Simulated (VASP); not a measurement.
**WC (WC type): single point with PBE**

Crystal: WC (WC type).

```
W C
1.0
     2.92223    0.00000    0.00000
    -1.46111    2.53072    0.00000
     0.00000    0.00000    2.84653
W C
1 1
Direct
  0.00000 0.00000 0.00000
  0.33333 0.66667 0.50000
```

```json
{"Program": "VASP 6.6.1", "Task": "single point", "Functional": "PBE", "Potentials or basis": "VASP PAW PBE potentials, release 64 (W_sv, C_h)", "Cutoff": "1300 eV", "k mesh": "15 × 15 × 14", "Occupations": "fermi-dirac, width 0.08 eV", "Spin": "no spin polarisation"}
```

```json
{
 "Pressure": "1.0 GPa",
 "Band gap on the k mesh": "zero (bands 9 and 10 overlap by 1.20 eV)"
}
```

Stress tensor (GPa, compression positive):
```
0.88 0.00 0.00
0.00 0.88 0.00
0.00 0.00 1.12
```

Levels at points of the mesh, in eV from the Fermi level:
```
           k point  band 6  band 7  band 8  band 9  band 10  band 11  band 12  band 13
(0.00, 0.00, 0.00)   -4.22   -3.27   -3.27    0.11     3.19     3.19     5.56     5.56
(0.00, 0.00, 0.50)   -8.55   -1.98   -1.98   -0.55    -0.55     3.65     4.49     4.49
```

It took 4 min on 1 thread of Intel(R) Xeon(R) Platinum 8259CL CPU @ 2.50GHz (Skylake/Cascade Lake) (shared host), peak memory 0.43 GiB.

Caveat: spin-orbit coupling is left out, which moves the levels of the heavy elements.
